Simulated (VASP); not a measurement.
# Ni (Fm-3m) in VASP: a series of runs

Runs on Ni. Level: r2SCAN. Tasks: single point.

All numbers are computed with VASP 6.6.1; they aren't measurements. Logs are shortened: lines on timing, memory, paths and dates and some standing lists are left out, and cuts for length are marked.

### Step 1. The cell of the first run

It takes space group Fm-3m (No. 225, cubic). Conventional cell: a = 3.525 Å, b = 3.525 Å, c = 3.525 Å, α = 90.00°, β = 90.00°, γ = 90.00°. Ni (site symmetry m-3m) has 12 Ni at 2.49 Å within 3.3 Å.

### Step 2. Single point, r2SCAN

The input, POSCAR:

```
Ni
1.0
    0.0000000000      1.7623263088      1.7623263088
    1.7623263088      0.0000000000      1.7623263088
    1.7623263088      1.7623263088      0.0000000000
Ni
1
Direct
    0.0000000000      0.0000000000      0.0000000000
```

The input, INCAR.step1:

```
  PREC = Accurate
  ENCUT = 520
  ISMEAR = -1
  SIGMA = 0.1
  LREAL = F
  LASPH = T
  NELM = 100
  NBANDS = 11
  GGA = PE
  ALGO = Normal
  EDIFF = 1E-4
  LWAVE = T
  LCHARG = F
```

The input, INCAR.step2:

```
  PREC = Accurate
  ENCUT = 520
  EDIFF = 1E-7
  ISMEAR = -1
  SIGMA = 0.1
  LREAL = F
  LASPH = T
  NELM = 100
  ALGO = Normal
  ISIF = 2
  LWAVE = F
  LCHARG = F
  METAGGA = R2SCAN
  LMIXTAU = T
  NBANDS = 11
  ISTART = 1
```

The input, KPOINTS:

```
Automatic mesh
0
Gamma
  16 16 16
```

Potentials or basis: VASP PAW PBE potentials, release 64 (Ni).

Launch:

```console
$ cat potpaw_PBE.64/Ni/POTCAR > POTCAR
$ cp INCAR.step1 INCAR
$ mpirun -np 1 vasp_std > vasp.out
$ cp INCAR.step2 INCAR
$ mpirun -np 1 vasp_std > vasp.out
```

OUTCAR:

```text
PREC = Accurate
   ENCUT = 520
   EDIFF = 1E-7
   ISMEAR = -1
   LREAL = F
   LASPH = T
   NELM = 100
   ISIF = 2
   METAGGA = R2SCAN
   ISTART = 1

 ion  position               nearest neighbor table
   1  0.000  0.000  0.000-

  LATTYP: Found a face centered cubic cell.
 ALAT       =     3.5246526176

  Lattice vectors:

 A1 = (   0.0000000000,   1.7623263088,   1.7623263088)
 A2 = (   1.7623263088,   0.0000000000,   1.7623263088)
 A3 = (   1.7623263088,   1.7623263088,   0.0000000000)

Analysis of symmetry for initial positions (statically):
=====================================================================
 Subroutine PRICEL returns:
 Original cell was already a primitive cell.

 Routine SETGRP: Setting up the symmetry group for a
 face centered cubic supercell.

 Subroutine GETGRP returns: Found 48 space group operations
 (whereof 48 operations were pure point group operations)
 out of a pool of 48 trial point group operations.

The static configuration has the point symmetry O_h .

Analysis of symmetry for dynamics (positions and initial velocities):
=====================================================================
 Subroutine PRICEL returns:
 Original cell was already a primitive cell.

 Routine SETGRP: Setting up the symmetry group for a
 face centered cubic supercell.

 Subroutine GETGRP returns: Found 48 space group operations
 (whereof 48 operations were pure point group operations)
 out of a pool of 48 trial point group operations.

The dynamic configuration has the point symmetry O_h .

 Subroutine INISYM returns: Found 48 space group operations
 (whereof 48 operations are pure point group operations),
 and found     1 'primitive' translations

----------------------------------------------------------------------------------------

                                     Primitive cell

  volume of cell :      10.9468

  direct lattice vectors                    reciprocal lattice vectors
     0.000000000  1.762326309  1.762326309    -0.283715903  0.283715903  0.283715903
     1.762326309  0.000000000  1.762326309     0.283715903 -0.283715903  0.283715903
     1.762326309  1.762326309  0.000000000     0.283715903  0.283715903 -0.283715903

  length of vectors
     2.492305767  2.492305767  2.492305767     0.491410359  0.491410359  0.491410359

  position of ions in fractional coordinates (direct lattice)
     0.000000000  0.000000000  0.000000000

  ion indices of the primitive-cell ions
   primitive index   ion index
                 1           1

----------------------------------------------------------------------------------------

 KPOINTS: Automatic mesh

Automatic generation of k-mesh.
 Grid dimensions read from file:
 generate k-points for:   16   16   16

 Generating k-lattice:

  Cartesian coordinates                     Fractional coordinates (reciprocal lattice)
    -0.017732244  0.017732244  0.017732244     0.062500000  0.000000000  0.000000000
     0.017732244 -0.017732244  0.017732244     0.000000000  0.062500000  0.000000000
     0.017732244  0.017732244 -0.017732244     0.000000000  0.000000000  0.062500000

  Length of vectors
     0.030713147  0.030713147  0.030713147

  Shift w.r.t. Gamma in fractional coordinates (k-lattice)
     0.000000000  0.000000000  0.000000000

 Subroutine IBZKPT returns following result:
 ===========================================

 Found    145 irreducible k-points:

 Following reciprocal coordinates:
            Coordinates               Weight
  0.000000  0.000000  0.000000      1.000000
  0.062500  0.000000  0.000000      8.000000
  0.125000  0.000000  0.000000      8.000000
  0.187500  0.000000  0.000000      8.000000
  0.250000  0.000000  0.000000      8.000000
  0.312500  0.000000  0.000000      8.000000
[... 16 lines left out ...]
 -0.125000  0.062500  0.000000     24.000000
 -0.062500  0.062500  0.000000     12.000000
 [... further k-points ...]
   k-points           NKPTS =    145   k-points in BZ     NKDIM =    145   number of bands    NBANDS=     11
   number of dos      NEDOS =    301   number of ions     NIONS =      1
   total plane-waves  NPLWV =   8000
   dimension x,y,z NGX =    20 NGY =   20 NGZ =   20
   dimension x,y,z NGXF=    40 NGYF=   40 NGZF=   40
   ions per type =               1
   NGX,Y,Z   is equivalent  to a cutoff of  13.34, 13.34, 13.34 a.u.
   NGXF,Y,Z  is equivalent  to a cutoff of  26.68, 26.68, 26.68 a.u.
 SYSTEM =  unknown system
   PREC   = accura    normal or accurate (medium, high low for compatibility)
   ISTART =      1    job   : 0-new  1-cont  2-samecut
   ICHARG =      0    charge: 1-file 2-atom 10-const
   ISPIN  =      1    spin polarized calculation?
   LNONCOLLINEAR =      F non collinear calculations
   LSORBIT =      F    spin-orbit coupling
   LASPH  =      T    aspherical Exc in radial PAW
   ENCUT  =  520.0 eV  38.22 Ry    6.18 a.u.   4.63  4.63  4.63*2*pi/ulx,y,z
   NELM   =    100;   NELMIN=  2; NELMDL=  0     # of ELM steps
   EDIFF  = 0.1E-06   stopping-criterion for ELM
   LREAL  =      F    real-space projection
   EDIFFG = 0.1E-05   stopping-criterion for IOM
   NSW    =      0    number of steps for IOM
   IBRION =     -1    ionic relax: 0-MD 1-quasi-New 2-CG
   NFREE  =      0    steps in history (QN), initial steepest desc. (CG)
   ISIF   =      2    stress and relaxation
   ISYM   =      2    0-nonsym 1-usesym 2-fastsym
   POTIM  = 0.5000    time-step for ionic-motion
   TEBEG  =    0.0;   TEEND  =   0.0 temperature during run
   PSTRESS=    0.0 pullay stress
   NELECT =      10.0000    total number of electrons
   NUPDOWN=      -1.0000    fix difference up-down
   EMIN   =  10.00;   EMAX   =-10.00  energy-range for DOS
   EFERMI =   0.00;   METHOD = LEGACY
   ISMEAR =    -1;   SIGMA  =   0.10  broadening in eV -4-tet -1-fermi 0-gaus
   EFERMI_NEDOS =   21; number of points for ismear=-14 and -15
   IALGO  =     38    algorithm
   IMIX   =      4    mixing-type and parameters
     AMIX     =   0.40;   BMIX     =  1.00
     AMIX_MAG =   1.60;   BMIX_MAG =  1.00
  volume/ion in A,a.u.               =      10.95        73.87
  Fermi-wavevector in a.u.,A,eV,Ry     =   1.588468  3.001770 34.330642  2.523231
  Thomas-Fermi vector in A             =   2.687467
   LORBIT       =      0    0 simple, 1 ext, 2 COOP (PROOUT), +10 PAW based schemes
   METAGGA = R2SCAN    functional components
   LHFCALC =     F    Hartree Fock is set to
   AEXX    =    0.0000 exact exchange contribution
   IVDW    =     0    specifies the selected vdW correction
   LEPSILON=     F    determine dielectric tensor
   LRPA    =     F    only Hartree local field effects (RPA)
 non-spin polarized calculation
  energy-cutoff  :      520.00
  volume of cell :       10.95
 maximum number of plane-waves:       306
   NGX =  9   NGY =  9   NGZ =  9

 number of electron      10.0000010 magnetization

 Free energy of the ion-electron system (eV)
  ---------------------------------------------------
  ext. energy  EPLUGINS =         0.00000000
  ---------------------------------------------------
  free energy    TOTEN  =       -11.85684244 eV

  energy without entropy =      -11.76937287  energy(sigma->0) =      -11.81310765

 E-fermi :   8.8968     XC(G=0): -14.3115

 val. band max:        8.8924336620   @ k =   0.4375   0.3750   0.0000
 cond. band min:       8.9012897987   @ k =  -0.3750   0.3750   0.1250
 fundamental gap:      0.0088561366
 Fermi energy:         8.8968480705

 k-point     1 :       0.0000    0.0000    0.0000
  band No.  band energies     occupation
      1      -0.2264      2.00000
      2       7.0251      2.00000
      3       7.0251      2.00000
      4       7.0251      2.00000
      5       8.0564      1.99955
      6       8.0564      1.99955
      7      33.5867      0.00000
      8      37.8618      0.00000
      9      37.8618      0.00000
     10      37.8618      0.00000
     11      40.5919      0.00000

 k-point     2 :       0.0625    0.0000    0.0000
  band No.  band energies     occupation
      1      -0.0682      2.00000
      2       6.9817      2.00000
      3       7.0603      2.00000
      4       7.0603      2.00000
      5       8.0415      1.99961
      6       8.0415      1.99961
      7      33.0541      0.00000
      8      35.9435      0.00000
      9      37.4440      0.00000
     10      37.4440      0.00000
     11      41.1910      0.00000

 k-point     3 :       0.1250    0.0000    0.0000
  band No.  band energies     occupation
      1       0.3982      2.00000
      2       6.8663      2.00000
      3       7.1462      2.00000
      4       7.1462      2.00000
      5       8.0161      1.99970
      6       8.0161      1.99970
      7      30.6410      0.00000
      8      34.7611      0.00000
      9      36.7104      0.00000
     10      36.7104      0.00000
     11      41.9871      0.00000

 k-point     4 :       0.1875    0.0000    0.0000
  band No.  band energies     occupation
      1       1.1439      2.00000
      2       6.7232      2.00000
      3       7.2187      2.00000
      4       7.2187      2.00000
      5       8.0410      1.99962
      6       8.0410      1.99962
      7      27.3672      0.00000
      8      34.2847      0.00000
      9      36.0471      0.00000
     10      36.0472      0.00000
     11      42.0479      0.00000
[... 239 lines left out ...]
 k-point    22 :      -0.1875    0.0625    0.0000
  band No.  band energies     occupation
      1       1.5739      2.00000
      2       6.6275      2.00000
      3       7.2256      2.00000
      4       7.2829      2.00000
      5       7.9115      1.99989
      6       8.2484      1.99695
      7      26.3688      0.00000
      8      31.8573      0.00000
      9      36.0287      0.00000
     10      38.0846      0.00000
     11      40.1906      0.00000

 k-point    23 :      -0.1250    0.0625    0.0000
  band No.  band energies     occupation
      1       0.7529      2.00000
      2       6.7679      2.00000
      3       7.2065      2.00000
      4       7.2145      2.00000
      5       7.8973      1.99991
      6       8.1211      1.99915
      7      29.6510      0.00000
      8      32.5535      0.00000
      9      36.4195      0.00000
     10      38.4639      0.00000
     11      40.3787      0.00000

 k-point    24 :      -0.0625    0.0625    0.0000
  band No.  band energies     occupation
      1       0.1927      2.00000
      2       6.9035      2.00000
      3       7.1116      2.00000
      4       7.1273      2.00000
      5       7.9698      1.99981
      6       8.0734      1.99947
      7      32.1876      0.00000
      8      34.0740      0.00000
      9      36.4776      0.00000
     10      38.4390      0.00000
     11      40.7730      0.00000

 [... further k-points ...]

------------------------ aborting loop because EDIFF is reached ----------------------------------------

  FORCE on cell =-STRESS in cart. coord.  units (eV):
  Direction    XX          YY          ZZ          XY          YZ          ZX
  --------------------------------------------------------------------------------------
  -------------------------------------------------------------------------------------
  Total       -0.6425281     -0.6425281     -0.6425281      0.0000000      0.0000000     -0.0000000
  in kB      -94.0402416    -94.0402416    -94.0402416      0.0000000      0.0000000     -0.0000000
  external PRESSURE =     -94.0402416 kB  Pullay stress =       0.0000000 kB

 VOLUME and BASIS-vectors are now :
 -----------------------------------------------------------------------------
  energy-cutoff  :      520.00
  volume of cell :       10.95
      direct lattice vectors                 reciprocal lattice vectors
     0.000000000  1.762326309  1.762326309    -0.283715903  0.283715903  0.283715903
     1.762326309  0.000000000  1.762326309     0.283715903 -0.283715903  0.283715903
     1.762326309  1.762326309  0.000000000     0.283715903  0.283715903 -0.283715903

 POSITION                                       TOTAL-FORCE (eV/Angst)
 -----------------------------------------------------------------------------------
      0.00000      0.00000      0.00000        -0.000000     -0.000000      0.000000
 -----------------------------------------------------------------------------------
    total drift:                               -0.000000     -0.000000     -0.000000

  FREE ENERGIE OF THE ION-ELECTRON SYSTEM (eV)
  ---------------------------------------------------
  free  energy   TOTEN  =       -11.8568424385 eV

  energy  without entropy=      -11.7693728666  energy(sigma->0) =      -11.81310765
```

Run time: 73 s. Hardware: 1 thread of AMD EPYC 7R13 (Zen 3), shared host; peak memory 0.11 GiB.

What came out:

```yaml
Free_energy: -11.8568 eV
Pressure: -9.4 GPa
Band_gap_on_the_k_mesh: zero (bands 5 and 6 overlap by 1.05 eV)
```

Caveat: the cell stands under tension; the PAW data sets were made with another functional, which shifts forces and pressure a little; the run has no spin polarisation.

### Step 3. Single point, r2SCAN

POSCAR is that of step 2.

The input, INCAR.step1:

```
SYSTEM = Ni
PREC = Accurate ; ENCUT = 520
ISMEAR = -1 ; SIGMA = 0.1
LREAL = .FALSE. ; LASPH = .TRUE.
NELM = 100 ; NBANDS = 11
GGA = PE ; ALGO = Normal
EDIFF = 1E-4 ; LWAVE = .TRUE.
LCHARG = .FALSE.
```

The input, INCAR.step2:

```
SYSTEM = Ni
PREC = Accurate ; ENCUT = 520
EDIFF = 1E-6 ; ISMEAR = -1
SIGMA = 0.1 ; LREAL = .FALSE.
LASPH = .TRUE. ; NELM = 100
ALGO = Normal ; ISIF = 2
LWAVE = .FALSE. ; LCHARG = .FALSE.
METAGGA = R2SCAN ; LMIXTAU = .TRUE.
NBANDS = 11 ; ISTART = 1
```

The input, KPOINTS:

```
regular mesh
0
G
  16 16 16
  0 0 0
```

Potentials or basis: VASP PAW PBE potentials, release 64 (Ni).

Launch:

```console
$ cat potpaw_PBE.64/Ni/POTCAR > POTCAR
$ cp INCAR.step1 INCAR
$ mpirun -np 1 vasp_std > vasp.out
$ cp INCAR.step2 INCAR
$ mpirun -np 1 vasp_std > vasp.out
```

Run time: 62 s. Hardware: 1 thread of AMD EPYC 7R13 (Zen 3), shared host; peak memory 0.11 GiB.

The run converged. Its results:

| Property | Result |
| --- | --- |
| Free energy | -11.8568 eV |
| Pressure | -9.4 GPa |
| Band gap on the k mesh | zero (bands 5 and 6 overlap by 1.05 eV) |

Levels at points of the mesh, in eV from the Fermi level:
| k point | band 2 | band 3 | band 4 | band 5 | band 6 | band 7 | band 8 | band 9 |
| --- | --- | --- | --- | --- | --- | --- | --- | --- |
| (0.00, 0.00, 0.00) | -1.87 | -1.87 | -1.87 | -0.84 | -0.84 | 24.69 | 28.96 | 28.96 |
| (0.50, 0.00, 0.00) | -1.96 | -1.96 | -0.15 | -0.05 | -0.05 | 6.30 | 23.19 | 25.99 |
| (0.50, 0.50, 0.00) | -3.76 | -0.12 | 0.17 | 0.17 | 2.72 | 9.83 | 15.72 | 15.72 |

Caveat: the cell stands under tension; the PAW data sets were made with another functional, which shifts forces and pressure a little; the run has no spin polarisation.

(Continued in part 2 of 2.)
